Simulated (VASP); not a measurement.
Wanted: the native input for a VASP 6.6.1 run.

- Task: single point
- Functional: PBEsol
- Dispersion: D4
- Potentials or basis: VASP PAW PBE potentials, release 64 (Au)
- Cutoff: 400 eV
- k mesh: 9 × 9 × 1
- Occupations: methfessel-paxton, width 0.1 eV
- Spin: no spin polarisation
- Dipole correction: yes
- Further INCAR settings: ALGO = Normal; EDIFF = 1e-06; NBANDS = 60; NELMDL = -8

The structure of Au lies in POSCAR:

```
Au
1.0
    4.9137360773      0.0000000000      0.0000000000
   -2.4568680386      4.2554202705      0.0000000000
    0.0000000000      0.0000000000     21.5850862099
Au
9
Direct
    0.3333333333      0.6666668333      0.3242979867
    0.0000001667      0.0000000000      0.3242979867
    0.6666665000      0.3333331667      0.3242979867
    0.3333333333      0.3336124744      0.4357857120
   -0.0002791411      0.6663875256      0.4357857120
    0.6669458077      0.0000000000      0.4357857120
    0.3333333333      0.0000000000      0.5465892435
    0.0000000000      0.3333333333      0.5473164456
    0.6666666667      0.6666666667      0.5473164456
```

One way to write it, as run:

INCAR

```
PREC     = Accurate       # precision mode
ENCUT    = 400            # plane-wave cutoff, eV
EDIFF    = 1E-6           # SCF threshold, eV
ISMEAR   = 1              # smearing method
SIGMA    = 0.1            # smearing width, eV
LREAL    = False          # projectors in reciprocal space
LASPH    = True           # aspherical terms in the spheres
NELM     = 120            # most SCF steps
ALGO     = Normal         # electronic algorithm
ISIF     = 2              # what is computed and relaxed
LWAVE    = False          # write WAVECAR
LCHARG   = True           # write CHGCAR
LDIPOL   = True         
IDIPOL   = 3            
DIPOL    = 0.5 0.5 0.436
GGA      = PS             # functional
IVDW     = 13             # dispersion correction
LELF     = True           # ELF
LVHAR    = True         
LVACPOTAV= True         
NBANDS   = 60             # bands
GGA_COMPAT= False        
NELMDL   = -8
```

KPOINTS

```
Automatic mesh
0
Gamma
  9 9 1
```

Potentials or basis: VASP PAW PBE potentials, release 64 (Au).

Command:

```console
$ cat potpaw_PBE.64/Au/POTCAR > POTCAR
$ mpirun -np 1 vasp_std > vasp.out
```

It gave:

* Largest force: 0.047 eV/Å
* Band gap on the k mesh: zero (an odd number of electrons rules out a gap without spin polarisation)
* Dispersion energy per atom: -0.269 eV

Caveat: the PAW data sets were made with another functional, which shifts forces and pressure a little; spin-orbit coupling is left out, which moves the levels of the heavy elements.

It took 7.6 min on 1 thread of Intel Xeon 8481C (shared host), peak memory 0.45 GiB.
